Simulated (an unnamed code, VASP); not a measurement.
## One calculation of Pb, two programs

The input POSCAR:

```
Pb
1.0
    0.0000000000      3.2858725824      3.2858725824
    3.2858725824      0.0000000000      3.2858725824
    3.2858725824      3.2858725824      0.0000000000
Pb
2
Direct
    0.5000000000      0.5000000000      0.5000000000
    0.7500000000      0.7500000000      0.7500000000
```

File INCAR.step1:

```
PREC = Accurate
ENCUT = 550
ISMEAR = 0
SIGMA = 0.1
LREAL = F
LASPH = T
NELM = 120
NBANDS = 21
GGA = PE
ALGO = Normal
EDIFF = 1E-5
LWAVE = T
LCHARG = F
GGA_COMPAT = F
```

INCAR.step2

```
PREC = Accurate
ENCUT = 550
EDIFF = 1E-6
ISMEAR = 0
SIGMA = 0.1
LREAL = F
LASPH = T
NELM = 120
ALGO = Normal
ISIF = 2
LWAVE = F
LCHARG = F
METAGGA = R2SCAN
LMIXTAU = T
NBANDS = 21
ISTART = 1
GGA_COMPAT = F
```

The input KPOINTS:

```
Automatic mesh
0
Gamma
  6 6 6
```

Input for the unnamed code:

```yaml
crystal:
  lattice:
    - [0.0, 3.2858725824, 3.2858725824]
    - [3.2858725824, 0.0, 3.2858725824]
    - [3.2858725824, 3.2858725824, 0.0]
  atoms:
    - { symbol: Pb, position: [0.5, 0.5, 0.5] }
    - { symbol: Pb, position: [0.75, 0.75, 0.75] }
basis:
  ecutwfc: 500
kpoints:
  mp_grid: { grid: [6, 6, 6] }
hamiltonian:
  xc: r2scan
scf:
  occupations: { method: gaussian, width: 0.1 }
  lower_state_search: "off"
output:
  forces: true
  stress: true
  eigenvalues: true
```

Alike in both runs: task single point; functional r2SCAN; k mesh 6 × 6 × 6; occupations gaussian, width 0.1 eV; no spin polarisation.

|  | VASP | unnamed code |
| --- | --- | --- |
| version | VASP 6.6.1 | unnamed code |
| potentials or method | VASP PAW PBE potentials, release 64 (Pb_d) | scalar-relativistic, plane waves, PAW |
| plane-wave cutoff (eV) | 550 | 500 |
| valence electrons in the cell | 28 | 28 |

|  | VASP | unnamed code | unnamed code less VASP |
| --- | --- | --- | --- |
| gap on the k mesh at the Fermi level (eV) | none | none | - |
| pressure (GPa) | 7.8 | 7.8 | -0.01 |

VASP's potentials were made for PBE, not for r2SCAN. A gap of «none» marks a metal or a gap that the smearing closes.

Spin-orbit coupling is off throughout.
